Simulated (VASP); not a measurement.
Input of a VASP 6.6.1 run:

File INCAR:

```
  PREC = Accurate
  ENCUT = 500
  EDIFF = 1E-6
  ISMEAR = 0
  SIGMA = 0.1
  LREAL = F
  LASPH = T
  NELM = 200
  ALGO = Normal
  ISIF = 2
  LWAVE = F
  LCHARG = F
  ISPIN = 2
  MAGMOM = 0 1
  LORBIT = 11
  LMAXMIX = 4
  GGA = PE
  NBANDS = 25
  GGA_COMPAT = F
```

KPOINTS

```
regular mesh
0
Gamma
  6 6 4
```

POSCAR

```
SnMo
1.0
    2.9630709007      0.0000000000      0.0000000000
   -1.4815354503      2.5660946732      0.0000000000
    0.0000000000      0.0000000000      5.5719130728
Sn Mo
1 1
Direct
    0.0000000000      0.0000000000      0.5000000000
    0.0000000000      0.0000000000      0.0000000000
```

Potentials or basis: VASP PAW PBE potentials, release 64 (Sn_d, Mo_sv).

Run with:

```bash
$ cat potpaw_PBE.64/Sn_d/POTCAR potpaw_PBE.64/Mo_sv/POTCAR > POTCAR
$ mpirun -np 1 vasp_std > vasp.out
```

(1) What does it give for the net moment?

(2) Estimate the site moments.

## Answers

(1) 0.40 μB per cell.

(2) Sn +0.04; Mo +0.28 μB.

Caveat: the k points lie up to 0.41 Å⁻¹ apart; a moment this small can come from the mesh or the smearing.

Run time: the PBE single point behind this (2 atoms in its input) took 30 s on one MPI rank of Intel Xeon 8481C. The host was shared, so the time is rough.
